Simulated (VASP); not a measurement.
# TiS2 in VASP: single point with PBEsol

Aim: the single point of TiS2 with PBEsol.

Program: VASP 6.6.1. These are calculated values, not measurements. Logs are shortened: lines on timing, memory, paths and dates and some standing lists are left out, and cuts for length are marked.

## (1) The cell of the first run

The cell holds a slab with vacuum, 3 atoms: a = 3.312 Å, b = 3.312 Å, c = 24.820 Å, α = 90.00°, β = 90.00°, γ = 120.00°.

## (2) Single point, PBEsol

Input file INCAR:

```
ALGO = Normal
DIPOL = 0.5 0.5 0.631
EDIFF = 1E-6
ENCUT = 400
GGA = PS
GGA_COMPAT = F
IDIPOL = 3
ISIF = 2
ISMEAR = 0
LASPH = T
LCHARG = F
LDIPOL = T
LREAL = F
LWAVE = F
NBANDS = 19
NELM = 120
NELMDL = -8
PREC = Accurate
SIGMA = 0.04
```

Input file KPOINTS:

```
k-points
0
Gamma
  12 12 1
```

Input file POSCAR:

```
TiS2
1.0
    3.3115607902      0.0000000000      0.0000000000
   -1.6557803951      2.8678957705      0.0000000000
    0.0000000000      0.0000000000     24.8200000000
S Ti
2 1
Direct
    0.3333333333      0.6666666667      0.5732418244
    0.0000000000      0.0000000000      0.6894162848
    0.6666666667      0.3333333333      0.6314339161
```

Potentials or basis: VASP PAW PBE potentials, release 64 (S, Ti_sv).

The run is started by

```console
$ cat potpaw_PBE.64/S/POTCAR potpaw_PBE.64/Ti_sv/POTCAR > POTCAR
$ mpirun -np 1 vasp_std > vasp.out
```

OUTCAR:

```text
EDIFF = 1E-6
   ENCUT = 400
   GGA = PS
   ISIF = 2
   ISMEAR = 0
   LASPH = T
   LREAL = F
   NELM = 120
   NELMDL = -8
   PREC = Accurate

 ion  position               nearest neighbor table
   1  0.333  0.667  0.573-   3 2.40   3 2.40   3 2.40
   2  0.000  0.000  0.689-   3 2.39   3 2.39   3 2.39
   3  0.667  0.333  0.631-   2 2.39   2 2.39   2 2.39   1 2.40   1 2.40   1 2.40

  LATTYP: Found a hexagonal cell.
 ALAT       =     3.3115607902
 C/A-ratio  =     7.4949552711

  Lattice vectors:

 A1 = (   3.3115607902,   0.0000000000,   0.0000000000)
 A2 = (  -1.6557803951,   2.8678957705,   0.0000000000)
 A3 = (   0.0000000000,   0.0000000000,  24.8200000000)

Analysis of symmetry for initial positions (statically):
=====================================================================
 Subroutine PRICEL returns:
 Original cell was already a primitive cell.

 Routine SETGRP: Setting up the symmetry group for a
 hexagonal supercell.

 Subroutine GETGRP returns: Found  6 space group operations
 (whereof  6 operations were pure point group operations)
 out of a pool of 24 trial point group operations.

The static configuration has the point symmetry C_3v.

Analysis of symmetry for dynamics (positions and initial velocities):
=====================================================================
 Subroutine PRICEL returns:
 Original cell was already a primitive cell.

 Routine SETGRP: Setting up the symmetry group for a
 hexagonal supercell.

 Subroutine GETGRP returns: Found  6 space group operations
 (whereof  6 operations were pure point group operations)
 out of a pool of 24 trial point group operations.

The dynamic configuration has the point symmetry C_3v.

 Subroutine INISYM returns: Found  6 space group operations
 (whereof  6 operations are pure point group operations),
 and found     1 'primitive' translations

----------------------------------------------------------------------------------------

                                     Primitive cell

  volume of cell :     235.7208

  direct lattice vectors                    reciprocal lattice vectors
     3.311560790  0.000000000  0.000000000     0.301972412  0.174343853  0.000000000
    -1.655780395  2.867895771  0.000000000     0.000000000  0.348687707  0.000000000
     0.000000000  0.000000000 24.820000000     0.000000000  0.000000000  0.040290089

  length of vectors
     3.311560790  3.311560790 24.820000000     0.348687707  0.348687707  0.040290089

  position of ions in fractional coordinates (direct lattice)
     0.333333333  0.666666667  0.573241824
     0.000000000  0.000000000  0.689416285
     0.666666667  0.333333333  0.631433916

  ion indices of the primitive-cell ions
   primitive index   ion index
                 1           1
                 2           2
                 3           3

----------------------------------------------------------------------------------------

 KPOINTS: k-points

Automatic generation of k-mesh.
 Grid dimensions read from file:
 generate k-points for:   12   12    1

 Generating k-lattice:

  Cartesian coordinates                     Fractional coordinates (reciprocal lattice)
     0.025164368  0.014528654  0.000000000     0.083333333  0.000000000  0.000000000
     0.000000000  0.029057309  0.000000000     0.000000000  0.083333333  0.000000000
     0.000000000  0.000000000  0.040290089     0.000000000  0.000000000  1.000000000

  Length of vectors
     0.029057309  0.029057309  0.040290089

  Shift w.r.t. Gamma in fractional coordinates (k-lattice)
     0.000000000  0.000000000  0.000000000

 Subroutine IBZKPT returns following result:
 ===========================================

 Found     19 irreducible k-points:

 Following reciprocal coordinates:
            Coordinates               Weight
  0.000000  0.000000  0.000000      1.000000
  0.083333  0.000000  0.000000      6.000000
  0.166667  0.000000  0.000000      6.000000
  0.250000  0.000000  0.000000      6.000000
  0.333333  0.000000  0.000000      6.000000
  0.416667  0.000000  0.000000      6.000000
[... 11 lines left out ...]
  0.333333  0.250000  0.000000     12.000000
  0.333333  0.333333  0.000000      2.000000
   k-points           NKPTS =     19   k-points in BZ     NKDIM =     19   number of bands    NBANDS=     19
   number of dos      NEDOS =    301   number of ions     NIONS =      3
   total plane-waves  NPLWV =  93312
   dimension x,y,z NGX =    24 NGY =   24 NGZ =  162
   dimension x,y,z NGXF=    48 NGYF=   48 NGZF=  324
   ions per type =               2   1
   NGX,Y,Z   is equivalent  to a cutoff of  12.05, 12.05, 10.85 a.u.
   NGXF,Y,Z  is equivalent  to a cutoff of  24.10, 24.10, 21.70 a.u.
 SYSTEM =  unknown system
   PREC   = accura    normal or accurate (medium, high low for compatibility)
   ISTART =      0    job   : 0-new  1-cont  2-samecut
   ICHARG =      2    charge: 1-file 2-atom 10-const
   ISPIN  =      1    spin polarized calculation?
   LNONCOLLINEAR =      F non collinear calculations
   LSORBIT =      F    spin-orbit coupling
   LASPH  =      T    aspherical Exc in radial PAW
   ENCUT  =  400.0 eV  29.40 Ry    5.42 a.u.   5.40  5.40 40.48*2*pi/ulx,y,z
   NELM   =    120;   NELMIN=  2; NELMDL= -8     # of ELM steps
   EDIFF  = 0.1E-05   stopping-criterion for ELM
   LREAL  =      F    real-space projection
   EDIFFG = 0.1E-04   stopping-criterion for IOM
   NSW    =      0    number of steps for IOM
   IBRION =     -1    ionic relax: 0-MD 1-quasi-New 2-CG
   NFREE  =      0    steps in history (QN), initial steepest desc. (CG)
   ISIF   =      2    stress and relaxation
   ISYM   =      2    0-nonsym 1-usesym 2-fastsym
   POTIM  = 0.5000    time-step for ionic-motion
   TEBEG  =    0.0;   TEEND  =   0.0 temperature during run
   PSTRESS=    0.0 pullay stress
   NELECT =      24.0000    total number of electrons
   NUPDOWN=      -1.0000    fix difference up-down
   EMIN   =  10.00;   EMAX   =-10.00  energy-range for DOS
   EFERMI =   0.00;   METHOD = LEGACY
   ISMEAR =     0;   SIGMA  =   0.04  broadening in eV -4-tet -1-fermi 0-gaus
   EFERMI_NEDOS =   21; number of points for ismear=-14 and -15
   IALGO  =     38    algorithm
   IMIX   =      4    mixing-type and parameters
     AMIX     =   0.40;   BMIX     =  1.00
     AMIX_MAG =   1.60;   BMIX_MAG =  1.00
  volume/ion in A,a.u.               =      78.57       530.24
  Fermi-wavevector in a.u.,A,eV,Ry     =   0.764444  1.444591  7.950910  0.584375
  Thomas-Fermi vector in A             =   1.864348
   LORBIT       =      0    0 simple, 1 ext, 2 COOP (PROOUT), +10 PAW based schemes
   GGA     = PS    functional components
   LHFCALC =     F    Hartree Fock is set to
   AEXX    =    0.0000 exact exchange contribution
   IVDW    =     0    specifies the selected vdW correction
   LEPSILON=     F    determine dielectric tensor
   LRPA    =     F    only Hartree local field effects (RPA)
 non-spin polarized calculation
 Gauss-broadening in eV      SIGMA  =   0.04
  energy-cutoff  :      400.00
  volume of cell :      235.72
 maximum number of plane-waves:      4365
 NGX is ok and might be reduce to    24
   NGX = 11   NGY = 11   NGZ = 81

 number of electron      23.9999998 magnetization

 dipolmoment           0.000000      0.000000     -0.000722 electrons x Angstroem

 Free energy of the ion-electron system (eV)
  ---------------------------------------------------
  ext. energy  EPLUGINS =         0.00000000
  ---------------------------------------------------
  free energy    TOTEN  =       -21.05932379 eV

  energy without entropy =      -21.05863412  energy(sigma->0) =      -21.05897895

 E-fermi :  -3.0679     XC(G=0):  -2.8328

 val. band max:       -3.0732176696   @ k =   0.5000   0.0000   0.0000
 cond. band min:      -3.0202724116   @ k =   0.4167   0.0000   0.0000
 fundamental gap:      0.0529452579
 Fermi energy:        -3.0679048891

 k-point     1 :       0.0000    0.0000    0.0000
  band No.  band energies     occupation
      1     -60.2497      2.00000
      2     -36.6140      2.00000
      3     -36.5371      2.00000
      4     -36.5371      2.00000
      5     -16.7796      2.00000
      6     -15.5500      2.00000
[... 11 lines left out ...]
     18       2.2530      0.00000
     19       2.4247      0.00000

 k-point     2 :       0.0833    0.0000    0.0000
  band No.  band energies     occupation
      1     -60.2484      2.00000
      2     -36.6115      2.00000
      3     -36.5494      2.00000
      4     -36.5399      2.00000
      5     -16.6887      2.00000
      6     -15.5154      2.00000
[... 11 lines left out ...]
     18       2.4028      0.00000
     19       2.5571      0.00000

 k-point     3 :       0.1667    0.0000    0.0000
  band No.  band energies     occupation
      1     -60.2450      2.00000
      2     -36.6048      2.00000
      3     -36.5827      2.00000
      4     -36.5474      2.00000
      5     -16.4286      2.00000
      6     -15.4180      2.00000
[... 11 lines left out ...]
     18       2.7959      0.00000
     19       2.9382      0.00000

 k-point     4 :       0.2500    0.0000    0.0000
  band No.  band energies     occupation
      1     -60.2403      2.00000
      2     -36.6281      2.00000
      3     -36.5952      2.00000
      4     -36.5576      2.00000
      5     -16.0390      2.00000
      6     -15.2767      2.00000
[... 11 lines left out ...]
     18       3.3423      0.00000
     19       3.5239      0.00000

 k-point     5 :       0.3333    0.0000    0.0000
  band No.  band energies     occupation
      1     -60.2356      2.00000
      2     -36.6729      2.00000
      3     -36.5859      2.00000
      4     -36.5679      2.00000
      5     -15.6012      2.00000
      6     -15.1174      2.00000
[... 11 lines left out ...]
     18       3.5545      0.00000
     19       4.2834      0.00000

 k-point     6 :       0.4167    0.0000    0.0000
  band No.  band energies     occupation
      1     -60.2322      2.00000
      2     -36.7055      2.00000
      3     -36.5791      2.00000
      4     -36.5753      2.00000
      5     -15.2630      2.00000
      6     -14.9573      2.00000
[... 11 lines left out ...]
     18       3.2512      0.00000
     19       3.8618      0.00000

 k-point     7 :       0.5000    0.0000    0.0000
  band No.  band energies     occupation
      1     -60.2309      2.00000
      2     -36.7173      2.00000
      3     -36.5781      2.00000
      4     -36.5766      2.00000
      5     -15.1537      2.00000
      6     -14.8660      2.00000
[... 11 lines left out ...]
     18       3.1428      0.00000
     19       3.6384      0.00000

 k-point     8 :       0.0833    0.0833    0.0000
  band No.  band energies     occupation
      1     -60.2460      2.00000
      2     -36.6069      2.00000
      3     -36.5716      2.00000
      4     -36.5456      2.00000
      5     -16.5131      2.00000
      6     -15.4493      2.00000
[... 146 lines left out ...]
 k-point    15 :       0.3333    0.1667    0.0000
  band No.  band energies     occupation
      1     -60.2310      2.00000
      2     -36.6939      2.00000
      3     -36.6019      2.00000
      4     -36.5766      2.00000
      5     -15.1158      2.00000
      6     -14.9305      2.00000
[... 11 lines left out ...]
     18       4.0953      0.00000
     19       4.6514      0.00000

 k-point    16 :       0.4167    0.1667    0.0000
  band No.  band energies     occupation
      1     -60.2299      2.00000
      2     -36.7017      2.00000
      3     -36.6067      2.00000
      4     -36.5745      2.00000
      5     -15.0246      2.00000
      6     -14.8456      2.00000
[... 11 lines left out ...]
     18       4.1475      0.00000
     19       4.3124      0.00000

 k-point    17 :       0.2500    0.2500    0.0000
  band No.  band energies     occupation
      1     -60.2309      2.00000
      2     -36.6827      2.00000
      3     -36.6133      2.00000
      4     -36.5766      2.00000
      5     -15.0962      2.00000
      6     -14.9587      2.00000
[... 11 lines left out ...]
     18       4.5189      0.00000
     19       4.7384      0.00000

 k-point    18 :       0.3333    0.2500    0.0000
  band No.  band energies     occupation
      1     -60.2293      2.00000
      2     -36.6841      2.00000
      3     -36.6318      2.00000
      4     -36.5734      2.00000
      5     -14.9251      2.00000
      6     -14.8580      2.00000
[... 11 lines left out ...]
     18       4.6010      0.00000
     19       4.8418      0.00000

 k-point    19 :       0.3333    0.3333    0.0000
  band No.  band energies     occupation
      1     -60.2287      2.00000
      2     -36.6618      2.00000
      3     -36.6615      2.00000
      4     -36.5722      2.00000
      5     -14.8502      2.00000
      6     -14.8341      2.00000
[... 11 lines left out ...]
     18       4.6369      0.00000
     19       5.3453      0.00000

------------------------ aborting loop because EDIFF is reached ----------------------------------------

 vacuum level on the upper side and lower side of the slab       (xc-potential included)        -0.015        -0.001

  FORCE on cell =-STRESS in cart. coord.  units (eV):
  Direction    XX          YY          ZZ          XY          YZ          ZX
  --------------------------------------------------------------------------------------
  -------------------------------------------------------------------------------------
  Total        0.6964972      0.6964972     -0.1281593      0.0000000      0.0000000      0.0000000
  in kB        4.7340416      4.7340416     -0.8710898      0.0000000      0.0000000      0.0000000
  external PRESSURE =       2.8656645 kB  Pullay stress =       0.0000000 kB

 VOLUME and BASIS-vectors are now :
 -----------------------------------------------------------------------------
  energy-cutoff  :      400.00
  volume of cell :      235.72
      direct lattice vectors                 reciprocal lattice vectors
     3.311560790  0.000000000  0.000000000     0.301972412  0.174343853  0.000000000
    -1.655780395  2.867895771  0.000000000     0.000000000  0.348687707  0.000000000
     0.000000000  0.000000000 24.820000000     0.000000000  0.000000000  0.040290089

 POSITION                                       TOTAL-FORCE (eV/Angst)
 -----------------------------------------------------------------------------------
     -0.00000      1.91193     14.22786         0.000000      0.000000      0.032166
      0.00000      0.00000     17.11131         0.000000      0.000000      0.009272
      1.65578      0.95597     15.67219        -0.000000     -0.000000     -0.041439
 -----------------------------------------------------------------------------------
    total drift:                               -0.000000      0.000000     -0.000061

  FREE ENERGIE OF THE ION-ELECTRON SYSTEM (eV)
  ---------------------------------------------------
  free  energy   TOTEN  =       -21.0593237882 eV

  energy  without entropy=      -21.0586341165  energy(sigma->0) =      -21.05897895

 vacuum level on the upper side and lower side of the slab         2.667         2.682
```

It took 2 min on 1 thread of Intel Xeon (Emerald Rapids), shared host; peak memory 0.3 GiB.

Results:

- Free energy: -21.0593 eV
- Largest force: 0.041 eV/Å
- Band gap on the k mesh: zero (bands 12 and 13 overlap by 0.33 eV)

Forces in eV/Å, atoms in the order of the input:
```
S    0.000  0.000  0.032
S    0.000  0.000  0.009
Ti   0.000  0.000 -0.041
```

Levels at points of the mesh, in eV from the Fermi level:
```csv
k point,band 10,band 11,band 12,band 13,band 14,band 15
"(0.00, 0.00, 0.00)",-1.57,0.32,0.32,0.60,0.60,1.07
"(0.50, 0.00, 0.00)",-2.65,-1.98,-1.17,-0.01,1.81,2.27
```

Caveat: the PAW data sets were made with another functional, which shifts forces and pressure a little.

The gap in the log of VASP goes by the Fermi energy; the results here count the filled bands.